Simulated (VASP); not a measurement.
# SrB8 (P-3m1) in VASP: relaxation of cell and atoms with PBE+D3(BJ)

Aim: the relaxation of cell and atoms of SrB8 with PBE+D3(BJ).

Everything below comes from runs of VASP 6.6.1. Logs are shortened: lines on timing, memory, paths and dates and some standing lists are left out, and cuts for length are marked.

## 1. The cell of the first run

It takes space group P-3m1 (No. 164, trigonal). The conventional cell has a = 5.770 Å, b = 5.770 Å, c = 4.903 Å, α = 90.00°, β = 90.00°, γ = 120.00°. Within 4.0 Å of Sr (site symmetry -3m) lie 18 B at 2.90 to 3.94 Å. B (site symmetry 3m) has 3 B at 1.68 Å within 2.2 Å. B (site symmetry m) has 3 B at 1.67 to 1.68 Å within 2.2 Å.

## 2. Relaxation of cell and atoms, PBE+D3(BJ)

INCAR reads:

```
SYSTEM = SrB8
PREC = Accurate
ENCUT = 600
EDIFF = 1E-6
ISMEAR = 0
SIGMA = 0.1
LREAL = .FALSE.
LASPH = .TRUE.
NELM = 60
ALGO = Fast
ISIF = 3
LWAVE = .FALSE.
LCHARG = .FALSE.
GGA = PE
IVDW = 12
IBRION = 2
NSW = 100
EDIFFG = -0.01
```

KPOINTS reads:

```
Automatic mesh
0
G
  12 12 8
  0 0 0
```

POSCAR reads:

```
SrB8
1.0
    5.7699988141      0.0000000000      0.0000000000
   -2.8849994071      4.9969655528      0.0000000000
    0.0000000000      0.0000000000      4.9028606623
Sr B
1 8
Direct
    0.0000000000      0.0000000000      0.5000000000
    0.6666666667      0.3333333333      0.9305149962
    0.6664677190      0.8332338595      0.0170124021
    0.1667661405      0.3335322810      0.0170124021
    0.1667661405      0.8332338595      0.0170124021
    0.8332338595      0.1667661405      0.9829875979
    0.8332338595      0.6664677190      0.9829875979
    0.3335322810      0.1667661405      0.9829875979
    0.3333333333      0.6666666667      0.0694850038
```

Potentials or basis: VASP PAW PBE potentials, release 64 (Sr_sv, B).

Command:

```console
cat potpaw_PBE.64/Sr_sv/POTCAR potpaw_PBE.64/B/POTCAR > POTCAR
mpirun -np 1 vasp_std > vasp.out
```

OUTCAR:

```text
SYSTEM = SrB8
   PREC = Accurate
   ENCUT = 600
   EDIFF = 1E-6
   ISMEAR = 0
   LREAL = .FALSE.
   LASPH = .TRUE.
   NELM = 60
   ISIF = 3
   GGA = PE
   IVDW = 12
   IBRION = 2
   NSW = 100
   EDIFFG = -0.01
 IVDW          = 12

 ion  position               nearest neighbor table
   1  0.000  0.000  0.500-   3 2.90   8 2.90   7 2.90   4 2.90   5 2.90   6 2.90   3 3.03   8 3.03
                             7 3.03   4 3.03   5 3.03   6 3.03
   2  0.667  0.333  0.931-   6 1.68   8 1.68   7 1.68
   3  0.666  0.833  0.017-   6 1.67   7 1.67   9 1.68   1 2.90   1 3.03
   4  0.167  0.334  0.017-   6 1.67   8 1.67   9 1.68   1 2.90   1 3.03
   5  0.167  0.833  0.017-   7 1.67   8 1.67   9 1.68   1 2.90   1 3.03
   6  0.833  0.167  0.983-   4 1.67   3 1.67   2 1.68   1 2.90   1 3.03
   7  0.833  0.666  0.983-   5 1.67   3 1.67   2 1.68   1 2.90   1 3.03
   8  0.334  0.167  0.983-   5 1.67   4 1.67   2 1.68   1 2.90   1 3.03
   9  0.333  0.667  0.069-   5 1.68   3 1.68   4 1.68

  LATTYP: Found a hexagonal cell.
 ALAT       =     5.7699988141
 C/A-ratio  =     0.8497160607

  Lattice vectors:

 A1 = (   5.7699988141,   0.0000000000,   0.0000000000)
 A2 = (  -2.8849994071,   4.9969655528,   0.0000000000)
 A3 = (   0.0000000000,   0.0000000000,   4.9028606623)

Analysis of symmetry for initial positions (statically):
=====================================================================
 Subroutine PRICEL returns:
 Original cell was already a primitive cell.

 Routine SETGRP: Setting up the symmetry group for a
 hexagonal supercell.

 Subroutine GETGRP returns: Found 12 space group operations
 (whereof 12 operations were pure point group operations)
 out of a pool of 24 trial point group operations.

The static configuration has the point symmetry D_3d.

Analysis of symmetry for dynamics (positions and initial velocities):
=====================================================================
 Subroutine PRICEL returns:
 Original cell was already a primitive cell.

 Routine SETGRP: Setting up the symmetry group for a
 hexagonal supercell.

 Subroutine GETGRP returns: Found 12 space group operations
 (whereof 12 operations were pure point group operations)
 out of a pool of 24 trial point group operations.

The dynamic configuration has the point symmetry D_3d.

 Subroutine INISYM returns: Found 12 space group operations
 (whereof 12 operations are pure point group operations),
 and found     1 'primitive' translations

----------------------------------------------------------------------------------------

                                     Primitive cell

  volume of cell :     141.3617

  direct lattice vectors                    reciprocal lattice vectors
     5.769998814  0.000000000  0.000000000     0.173310261  0.100060726  0.000000000
    -2.884999407  4.996965553  0.000000000     0.000000000  0.200121452  0.000000000
     0.000000000  0.000000000  4.902860662     0.000000000  0.000000000  0.203962558

  length of vectors
     5.769998814  5.769998814  4.902860662     0.200121452  0.200121452  0.203962558

  position of ions in fractional coordinates (direct lattice)
     0.000000000  0.000000000  0.500000000
     0.666666667  0.333333333  0.930514996
     0.666467719  0.833233859  0.017012402
     0.166766141  0.333532281  0.017012402
     0.166766141  0.833233859  0.017012402
     0.833233859  0.166766141  0.982987598
     0.833233859  0.666467719  0.982987598
     0.333532281  0.166766141  0.982987598
     0.333333333  0.666666667  0.069485004

  ion indices of the primitive-cell ions
   primitive index   ion index
                 1           1
                 2           2
                 3           3
                 4           4
                 5           5
                 6           6
                 7           7
                 8           8
                 9           9

----------------------------------------------------------------------------------------

 KPOINTS: Automatic mesh

Automatic generation of k-mesh.
 Grid dimensions read from file:
 generate k-points for:   12   12    8

 Generating k-lattice:

  Cartesian coordinates                     Fractional coordinates (reciprocal lattice)
     0.014442522  0.008338394  0.000000000     0.083333333  0.000000000  0.000000000
     0.000000000  0.016676788  0.000000000     0.000000000  0.083333333  0.000000000
     0.000000000  0.000000000  0.025495320     0.000000000  0.000000000  0.125000000

  Length of vectors
     0.016676788  0.016676788  0.025495320

  Shift w.r.t. Gamma in fractional coordinates (k-lattice)
     0.000000000  0.000000000  0.000000000

 Subroutine IBZKPT returns following result:
 ===========================================

 Found    131 irreducible k-points:

 Following reciprocal coordinates:
            Coordinates               Weight
  0.000000  0.000000  0.000000      1.000000
  0.083333 -0.000000  0.000000      6.000000
  0.166667 -0.000000  0.000000      6.000000
  0.250000  0.000000  0.000000      6.000000
  0.333333  0.000000  0.000000      6.000000
  0.416667 -0.000000  0.000000      6.000000
[... 16 lines left out ...]
  0.166667 -0.000000  0.125000      6.000000
  0.000000  0.166667  0.125000      6.000000
 [... further k-points ...]
   k-points           NKPTS =    131   k-points in BZ     NKDIM =    131   number of bands    NBANDS=     22
   number of dos      NEDOS =    301   number of ions     NIONS =      9
   total plane-waves  NPLWV =  92160
   dimension x,y,z NGX =    48 NGY =   48 NGZ =   40
   dimension x,y,z NGXF=    96 NGYF=   96 NGZF=   80
   ions per type =               1   8
   NGX,Y,Z   is equivalent  to a cutoff of  13.83, 13.83, 13.56 a.u.
   NGXF,Y,Z  is equivalent  to a cutoff of  27.66, 27.66, 27.13 a.u.
 SYSTEM =  SrB8
   PREC   = accura    normal or accurate (medium, high low for compatibility)
   ISTART =      0    job   : 0-new  1-cont  2-samecut
   ICHARG =      2    charge: 1-file 2-atom 10-const
   ISPIN  =      1    spin polarized calculation?
   LNONCOLLINEAR =      F non collinear calculations
   LSORBIT =      F    spin-orbit coupling
   LASPH  =      T    aspherical Exc in radial PAW
   ENCUT  =  600.0 eV  44.10 Ry    6.64 a.u.  11.52 11.52  9.79*2*pi/ulx,y,z
   NELM   =     60;   NELMIN=  2; NELMDL= -5     # of ELM steps
   EDIFF  = 0.1E-05   stopping-criterion for ELM
   LREAL  =      F    real-space projection
   EDIFFG = -.1E-01   stopping-criterion for IOM
   NSW    =    100    number of steps for IOM
   IBRION =      2    ionic relax: 0-MD 1-quasi-New 2-CG
   NFREE  =      1    steps in history (QN), initial steepest desc. (CG)
   ISIF   =      3    stress and relaxation
   ISYM   =      2    0-nonsym 1-usesym 2-fastsym
   POTIM  = 0.5000    time-step for ionic-motion
   TEBEG  =    0.0;   TEEND  =   0.0 temperature during run
   PSTRESS=    0.0 pullay stress
   NELECT =      34.0000    total number of electrons
   NUPDOWN=      -1.0000    fix difference up-down
   EMIN   =  10.00;   EMAX   =-10.00  energy-range for DOS
   EFERMI =   0.00;   METHOD = LEGACY
   ISMEAR =     0;   SIGMA  =   0.10  broadening in eV -4-tet -1-fermi 0-gaus
   EFERMI_NEDOS =   21; number of points for ismear=-14 and -15
   IALGO  =     68    algorithm
   IMIX   =      4    mixing-type and parameters
     AMIX     =   0.40;   BMIX     =  1.00
     AMIX_MAG =   1.60;   BMIX_MAG =  1.00
  volume/ion in A,a.u.               =      15.71       106.00
  Fermi-wavevector in a.u.,A,eV,Ry     =   1.018100  1.923931 14.102824  1.036528
  Thomas-Fermi vector in A             =   2.151539
   LORBIT       =      0    0 simple, 1 ext, 2 COOP (PROOUT), +10 PAW based schemes
   GGA     = PE    functional components
   LHFCALC =     F    Hartree Fock is set to
   AEXX    =    0.0000 exact exchange contribution
   IVDW    =    12    specifies the selected vdW correction
   LEPSILON=     F    determine dielectric tensor
   LRPA    =     F    only Hartree local field effects (RPA)
 conjugate gradient relaxation of ions
 non-spin polarized calculation
 RMM-DIIS sequential band-by-band and
 Gauss-broadening in eV      SIGMA  =   0.10
  energy-cutoff  :      600.00
  volume of cell :      141.36
 maximum number of plane-waves:      4760
 NGX is ok and might be reduce to    48

--------------------------------------- Ionic step        1  -------------------------------------------

 number of electron      34.0000000 magnetization

 Free energy of the ion-electron system (eV)
  ---------------------------------------------------
  ext. energy  EPLUGINS =         0.00000000
  ---------------------------------------------------
  free energy    TOTEN  =       -49.54055247 eV

  energy without entropy =      -49.51606433  energy(sigma->0) =      -49.52830840

------------------------ aborting loop because EDIFF is reached ----------------------------------------

 Edisp (eV)   -1.22977

 E8    (eV) :    -0.4822

  FORCE on cell =-STRESS in cart. coord.  units (eV):
  Direction    XX          YY          ZZ          XY          YZ          ZX
  --------------------------------------------------------------------------------------
  -------------------------------------------------------------------------------------
  Total      -0.05849    -0.05849    -0.01676     0.00000     0.00000     0.00000
  in kB      -0.66294    -0.66294    -0.18999     0.00000     0.00000     0.00000
  external pressure =       -0.51 kB  Pullay stress =        0.00 kB
[... 118 lines left out ...]
  FREE ENERGIE OF THE ION-ELECTRON SYSTEM (eV)
  ---------------------------------------------------
  free  energy   TOTEN  =       -50.7712631898 eV

  energy  without entropy=      -50.7467546807  energy(sigma->0) =      -50.75900894

[... ionic steps 4 to 7 ...]

--------------------------------------- Ionic step        8  -------------------------------------------

 number of electron      34.0000000 magnetization

------------------------ aborting loop because EDIFF is reached ----------------------------------------

 Edisp (eV)   -1.23326

 E8    (eV) :    -0.4835
[... 83 lines left out ...]
  energy  without entropy=      -50.7495225588  energy(sigma->0) =      -50.76155338

--------------------------------------- Ionic step       10  -------------------------------------------

 number of electron      34.0000001 magnetization

 Free energy of the ion-electron system (eV)
  ---------------------------------------------------
  ext. energy  EPLUGINS =         0.00000000
  ---------------------------------------------------
  free energy    TOTEN  =       -49.53903620 eV

  energy without entropy =      -49.51485603  energy(sigma->0) =      -49.52694612

 E-fermi :   1.1211     XC(G=0):  -8.4458

 val. band max:        1.1209775282   @ k =   0.3333   0.0000   0.5000
 cond. band min:       1.1227327572   @ k =   0.2500   0.2500   0.5000
 fundamental gap:      0.0017552291
 Fermi energy:         1.1211212139

 k-point     1 :       0.0000    0.0000    0.0000
  band No.  band energies     occupation
      1     -33.7527      2.00000
      2     -15.8560      2.00000
      3     -15.8560      2.00000
      4     -15.7310      2.00000
      5      -9.5415      2.00000
      6      -5.3749      2.00000
[... 574 lines left out ...]
      6      -6.4566      2.00000
[... 14 lines left out ...]
     21       3.9352      0.00000
     22       4.8297      0.00000

 [... further k-points ...]

------------------------ aborting loop because EDIFF is reached ----------------------------------------

 Edisp (eV)   -1.23480

 E8    (eV) :    -0.4841

  FORCE on cell =-STRESS in cart. coord.  units (eV):
  Direction    XX          YY          ZZ          XY          YZ          ZX
  --------------------------------------------------------------------------------------
  -------------------------------------------------------------------------------------
  Total       0.00703     0.00703    -0.07783    -0.00000    -0.00000     0.00000
  in kB       0.07994     0.07994    -0.88557    -0.00000    -0.00000     0.00000
  external pressure =       -0.24 kB  Pullay stress =        0.00 kB
[... 24 lines left out ...]
  FREE ENERGIE OF THE ION-ELECTRON SYSTEM (eV)
  ---------------------------------------------------
  free  energy   TOTEN  =       -50.7738397806 eV

  energy  without entropy=      -50.7496596156  energy(sigma->0) =      -50.76174970

 reached required accuracy - stopping structural energy minimisation
```

Wall time 65 min (1 thread of Oxide Virtual Turin-like, shared host); peak memory 0.6 GiB.

Results:

* Free energy: -50.7738 eV
* Relaxed volume: 15.65 Å³/atom
* Relaxed cell: a = 5.755 Å, b = 5.755 Å, c = 4.910 Å, α = 90.00°, β = 90.00°, γ = 120.00°
* Space group after relaxing (to 0.1 Å): P-3m1 (No. 164)
* Energy gained by relaxing: 0.4 meV/atom
* Ionic steps: 10
* Pressure after relaxing: 0.0 GPa
* Largest force after relaxing: 0.009 eV/Å
* Band gap on the k mesh: zero (bands 17 and 18 overlap by 0.78 eV)
* Dispersion energy per atom: -0.137 eV

Forces in eV/Å, atoms in the order of the input:
```
Sr   0.000  0.000  0.000
B    0.000  0.000 -0.008
B   -0.003 -0.002 -0.008
B    0.000  0.004 -0.008
B    0.003 -0.002 -0.008
B   -0.003  0.002  0.008
B    0.000 -0.004  0.008
B    0.003  0.002  0.008
B    0.000  0.000  0.008
```

The path:
```
step  energy change (eV)  largest force (eV/Å)  pressure (GPa)  volume (Å³)
   1              0.0000                0.0456           -0.05       141.36
   2             -0.0006                0.0463            0.01       141.26
   3             -0.0009                0.0667            0.08       141.13
   4             -0.0014                0.0545           -0.02       141.22
   5             -0.0017                0.0345           -0.18       141.37
   6             -0.0019                0.0315           -0.17       141.33
   7             -0.0026                0.0328           -0.13       141.22
   8             -0.0032                0.0403           -0.06       140.98
   9             -0.0033                0.0432           -0.04       140.90
  10             -0.0035                0.0088           -0.02       140.81
```

Final structure:
```
Sr B
1.0
     5.75451    0.00000    0.00000
    -2.87725    4.98355    0.00000
     0.00000    0.00000    4.91018
Sr B
1 8
Direct
  0.00000 0.00000 0.50000
  0.66667 0.33333 0.92158
  0.66652 0.83326 0.01998
  0.16674 0.33348 0.01998
  0.16674 0.83326 0.01998
  0.83326 0.16674 0.98002
  0.83326 0.66652 0.98002
  0.33348 0.16674 0.98002
  0.33333 0.66667 0.07842
```

Levels at points of the mesh, in eV from the Fermi level:
```csv
k point,band 14,band 15,band 16,band 17,band 18,band 19,band 20,band 21
"(0.00, 0.00, 0.00)",-0.80,-0.46,-0.34,-0.34,0.66,2.30,2.30,2.91
"(0.50, 0.00, 0.00)",-1.86,-1.12,-0.81,-0.70,0.40,0.86,1.04,2.87
"(0.00, 0.00, 0.50)",-0.91,-0.44,0.32,0.32,0.72,2.26,2.27,2.29
"(0.50, 0.00, 0.50)",-2.02,-1.11,-1.05,-0.51,-0.03,0.34,1.47,3.08
```
